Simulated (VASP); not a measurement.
Ir2Pt, 3 atoms in the cell. It takes space group P6/mmm (No. 191, hexagonal). Conventional cell: a = 4.392 Å, b = 4.392 Å, c = 2.759 Å, α = 90.00°, β = 90.00°, γ = 120.00°. Ir (site symmetry -6m2) has 5 Ir at 2.54 to 2.76 Å and 6 Pt at 2.89 Å within 3.3 Å. Within 3.6 Å of Pt (site symmetry 6/mmm) lie 2 Pt at 2.76 Å and 12 Ir at 2.89 Å. 

- Program: VASP 6.6.1
- Task: single point
- Functional: PBE
- Potentials or basis: VASP PAW PBE potentials, release 64 (Ir, Pt)
- Cutoff: 500 eV
- k mesh: 6 × 6 × 6
- Occupations: gaussian, width 0.1 eV
- Spin: no spin polarisation
- Dipole correction: no
- Further INCAR settings: ALGO = Normal; EDIFF = 1e-06; NBANDS = 21

Potentials or basis: VASP PAW PBE potentials, release 64 (Ir, Pt).

The run is started by

```bash
$ cat potpaw_PBE.64/Ir/POTCAR potpaw_PBE.64/Pt/POTCAR > POTCAR
$ mpirun -np 1 vasp_std > vasp.out
```

Hardware: 1 thread of Intel Xeon 8481C, with other jobs on the host.

**Question.** How long does it take, and how much memory?

**Answer.** Run time: 13 s on 1 thread of Intel Xeon 8481C, on a shared host, peak memory 0.17 GiB. Counts: scf iterations 13, k points 28.
